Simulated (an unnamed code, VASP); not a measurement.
# Two plane-wave programs on FeO

```
Fe O
1.0
     2.61247    0.00000    0.00000
     0.00000    2.61247    0.00000
     0.00000    0.00000    2.61247
Fe O
1 1
Direct
  0.00000 0.00000 0.00000
  0.50000 0.50000 0.50000
```

Alike in both runs: task single point; functional PBE; k mesh 10 × 10 × 10; occupations fermi-dirac, width 0.05 eV; collinear spin.

|  | VASP | unnamed code |
| --- | --- | --- |
| version | VASP 6.6.1 | unnamed code |
| potentials or method | VASP PAW PBE potentials, release 64 (Fe_sv, O_h) | unnamed-code PAW |
| plane-wave cutoff (eV) | 1340 | 420 |
| valence electrons in the cell | 22 | 22 |

|  | VASP | unnamed code | unnamed code less VASP |
| --- | --- | --- | --- |
| gap on the k mesh at the Fermi level (eV) | none | none | - |
| pressure (GPa) | 8.6 | 9.3 | +0.74 |
| net moment per atom (μB) | 2.00 | 2.00 | 0.000 |
| size of the moment on the site where the two differ most (μB) | 0.28 | 0.40 | +0.117 |

Site moments also hang on the region over which each program counts them. A gap of «none» marks a metal or a gap that the smearing closes. With one functional, cell and mesh, what is left measures potentials, basis and numerics.

How long it took:

|  | VASP | unnamed code |
| --- | --- | --- |
| wall time | not given | 2.6 s |
| run on | 1 core | 1 thread |
| processor | Intel Xeon Platinum 8488C (Sapphire Rapids) | Intel Xeon at 2.3 GHz |
| launch command | `mpirun -np 1 vasp_std > vasp.out` | `dft run input.yaml --threads 1 --pin off --max-ram 3584MiB --backend cpu --events-out ev --progress --plain --runs-dir out` |

Each run was timed once on a shared host, so it is rough. A run may also have computed things that aren't shown. The unnamed code was a development build. These times show the scale of the cost.
